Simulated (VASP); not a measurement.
## Re: single point with RPBE

The system is Re.

```
Re
1.0
     2.82306    0.00000    0.00000
    -1.41153    2.44484    0.00000
     0.00000    0.00000    4.55487
Re
2
Direct
  0.33333 0.66667 0.25000
  0.66667 0.33333 0.75000
```

| Quantity | Value |
| --- | --- |
| Program | VASP 6.6.1 |
| Task | single point |
| Functional | RPBE |
| Potentials or basis | VASP PAW PBE potentials, release 64 (Re) |
| Cutoff | 520 eV |
| k mesh | 21 × 21 × 12 |
| Occupations | fermi-dirac, width 0.1 eV |
| Spin | no spin polarisation |
| Dipole correction | no |
| Further INCAR settings | ALGO = Normal; EDIFF = 1e-06; NBANDS = 14 |

| Property | Result |
| --- | --- |
| Pressure | -13.5 GPa |
| Band gap on the k mesh | zero (bands 7 and 8 overlap by 2.88 eV) |

Stress tensor (GPa, compression positive):
```
-13.39   0.00   0.00
  0.00 -13.39   0.00
  0.00   0.00 -13.61
```

Levels at points of the mesh, in eV from the Fermi level:
| k point | band 4 | band 5 | band 6 | band 7 | band 8 | band 9 | band 10 | band 11 |
| --- | --- | --- | --- | --- | --- | --- | --- | --- |
| (0.00, 0.00, 0.00) | -1.41 | -1.41 | -0.66 | -0.66 | 0.18 | 0.18 | 0.49 | 3.06 |
| (0.00, 0.00, 0.50) | -2.19 | -1.54 | -1.54 | -1.54 | -1.54 | 2.31 | 2.31 | 2.31 |

It took 3.6 min on 1 thread of AMD EPYC 7R13, on a shared host, peak memory 0.26 GiB.

Caveat: the cell stands under tension; the PAW data sets were made with another functional, which shifts forces and pressure a little; spin-orbit coupling is left out, which moves the levels of the heavy elements.
